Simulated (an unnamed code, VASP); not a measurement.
## Two plane-wave programs on Pb

Contents of INCAR:

```
SYSTEM = Pb
PREC     = Accurate       ! precision mode
ENCUT    = 520            ! plane-wave cutoff, eV
EDIFF    = 1E-6           ! SCF threshold, eV
ISMEAR   = 0              ! smearing method
SIGMA    = 0.1            ! smearing width, eV
LREAL    = .FALSE.        ! projectors in reciprocal space
LASPH    = .TRUE.         ! aspherical terms in the spheres
NELM     = 100            ! most SCF steps
ALGO     = Normal         ! electronic algorithm
ISIF     = 2              ! what is computed and relaxed
LWAVE    = .FALSE.        ! write WAVECAR
LCHARG   = .FALSE.        ! write CHGCAR
GGA      = PS             ! functional
NBANDS   = 13             ! bands
```

The input KPOINTS:

```
Automatic mesh
0
G
  16 16 16
  0 0 0
```

The input POSCAR:

```
Pb
1.0
   -1.9512316553      1.9512316553      1.9512316553
    1.9512316553     -1.9512316553      1.9512316553
    1.9512316553      1.9512316553     -1.9512316553
Pb
1
Direct
    0.0000000000      0.0000000000      0.0000000000
```

Input for the unnamed code:

```yaml
crystal:
  lattice:
    - [-1.9512316553, 1.9512316553, 1.9512316553]
    - [1.9512316553, -1.9512316553, 1.9512316553]
    - [1.9512316553, 1.9512316553, -1.9512316553]
  atoms:
    - { symbol: Pb, position: [0.0, 0.0, 0.0] }
basis:
  ecutwfc: 420
kpoints:
  mp_grid: { grid: [16, 16, 16] }
hamiltonian:
  xc: pbesol
scf:
  occupations: { method: gaussian, width: 0.1 }
output:
  forces: true
  stress: true
  eigenvalues: true
```

Alike in both runs: task single point; functional PBEsol; k mesh 16 × 16 × 16; occupations gaussian, width 0.1 eV; no spin polarisation.

```csv
,VASP,unnamed code
version,VASP 6.6.1,unnamed code
potentials or method,"VASP PAW PBE potentials, release 64 (Pb_d)","scalar-relativistic, plane waves, PAW"
plane-wave cutoff (eV),520,420
valence electrons in the cell,14,14
```

The unnamed code gave:

| Property | Result |
| --- | --- |
| gap on the k mesh at the Fermi level (eV) | none |
| pressure (GPa) | 0.3 |

Task: Estimate VASP's values.

Result: gap on the k mesh at the Fermi level (eV): none; pressure (GPa): 0.2.

VASP's potentials were made for PBE, not for PBEsol. A gap of «none» marks a metal or a gap that the smearing closes. With one functional, cell and mesh, what is left measures potentials, basis and numerics.

Neither program's run includes spin-orbit coupling.
